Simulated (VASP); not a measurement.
## B: single point with BLYP

Crystal: B.

```
CELL_PARAMETERS angstrom
2.99722 0.00000 0.00000
-1.49861 2.59567 0.00000
0.00000 0.00000 3.01083
ATOMIC_POSITIONS crystal
B 0.00000 0.00000 0.00000
B 0.33333 0.66667 0.50000
B 0.66667 0.33333 0.50000
```

This isn't the form of B at room conditions, which is rhombohedral.

```json
{
  "Program": "VASP 6.6.1",
  "Task": "single point",
  "Functional": "BLYP",
  "Potentials or basis": "VASP PAW PBE potentials, release 64 (B)",
  "Cutoff": "500 eV",
  "k mesh": "14 × 14 × 12",
  "Occupations": "fermi-dirac, width 0.1 eV",
  "Spin": "no spin polarisation"
}
```

```
Pressure               : -17.9 GPa
Band gap on the k mesh : zero (an odd number of electrons rules out a gap without spin polarisation)
```

Stress tensor (GPa, compression positive):
```
-21.65   0.00   0.00
  0.00 -21.65   0.00
  0.00   0.00 -10.48
```

Levels at points of the mesh, in eV from the Fermi level:
| k point | band 1 | band 2 | band 3 | band 4 | band 5 | band 6 | band 7 | band 8 | band 9 |
| --- | --- | --- | --- | --- | --- | --- | --- | --- | --- |
| (0.00, 0.00, 0.00) | -15.12 | -3.72 | -0.82 | -0.82 | 0.85 | 1.17 | 1.17 | 8.54 | 9.32 |
| (0.50, 0.00, 0.00) | -10.84 | -10.64 | -4.57 | 0.70 | 1.00 | 1.52 | 3.97 | 5.73 | 5.91 |
| (0.00, 0.00, 0.50) | -12.54 | -10.73 | -0.20 | -0.20 | 3.43 | 3.43 | 6.27 | 6.57 | 6.57 |
| (0.50, 0.00, 0.50) | -8.74 | -8.02 | -6.21 | -5.76 | -2.81 | 1.62 | 3.35 | 4.18 | 10.76 |

Wall time 31 s on 1 thread of Intel Xeon 8481C, with other jobs on the host, peak memory 0.15 GiB.

Caveat: the stress differs along the axes, from -22 to -10 GPa; the PAW data sets were made with another functional, which shifts forces and pressure a little; an odd number of electrons without spin polarisation forces a metal; a magnetic or distorted state may lie lower.
